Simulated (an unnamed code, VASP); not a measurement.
## SnSe2: VASP beside the unnamed code

The input INCAR:

```
SYSTEM = SnSe2
PREC = Accurate
ENCUT = 520
EDIFF = 1E-7
ISMEAR = -1
SIGMA = 0.02
LREAL = .False.
LASPH = .True.
NELM = 80
ALGO = Normal
ISIF = 2
LWAVE = .False.
LCHARG = .False.
GGA = PE
NBANDS = 20
```

KPOINTS

```
regular mesh
0
Gamma
  4 4 4
  0 0 0
```

POSCAR

```
SnSe2
1.0
    0.0000000000      3.4068553702      3.4068553702
    3.4068553702      0.0000000000      3.4068553702
    3.4068553702      3.4068553702      0.0000000000
Sn Se
1 2
Direct
    0.0000000000      0.0000000000      0.0000000000
    0.2500000000      0.2500000000      0.2500000000
    0.7500000000      0.7500000000      0.7500000000
```

Input for the unnamed code:

```yaml
crystal:
  lattice:
    - [0.0, 3.4068553702, 3.4068553702]
    - [3.4068553702, 0.0, 3.4068553702]
    - [3.4068553702, 3.4068553702, 0.0]
  atoms:
    - { symbol: Sn, position: [0.0, 0.0, 0.0] }
    - { symbol: Se, position: [0.25, 0.25, 0.25] }
    - { symbol: Se, position: [0.75, 0.75, 0.75] }
kpoints:
  mp_grid: { grid: [4, 4, 4] }
hamiltonian:
  xc: pbe
scf:
  occupations: { method: fermi_dirac, width: 0.02 }
  n_extra_bands: 4
output:
  forces: true
  stress: true
  eigenvalues: true
  write_density: true
  write_potential: true
  elf: true
  volumetric_format: npy
```

Alike in both runs: task single point; functional PBE; k mesh 4 × 4 × 4; occupations fermi-dirac, width 0.02 eV; no spin polarisation.

|  | VASP | unnamed code |
| --- | --- | --- |
| version | VASP 6.6.1 | unnamed code |
| potentials or method | VASP PAW PBE potentials, release 64 (Sn_d, Se) | plane waves, PAW |
| plane-wave cutoff (eV) | 520 | 420 |
| valence electrons in the cell | 26 | 46 |

|  | VASP | unnamed code | unnamed code less VASP |
| --- | --- | --- | --- |
| pressure (GPa) | 1.7 | 1.6 | -0.03 |

VASP's potentials hold 26 valence electrons a cell and the unnamed code's 46, so a difference there can come from the potentials and not from the codes.

The k mesh is coarse, so the values compare programs but aren't converged.

How long it took:

|  | VASP | unnamed code |
| --- | --- | --- |
| wall time | not given | 6.4 s |
| run on | 1 core | 4 threads |
| processor | AMD EPYC 7R13 (Zen 3) | Intel Xeon at 2.5 GHz (Skylake/Cascade Lake) |
| launch command | `mpirun -np 1 vasp_std > vasp.out` | `dft run input.yaml --threads 4 --pin off --max-ram 3686MiB --backend cpu --events-out ev --progress --plain --runs-dir out` |

Each time is that of a single run on a host shared with other jobs, which can slow it. A time includes anything else that the run computed. The unnamed code was a development build.
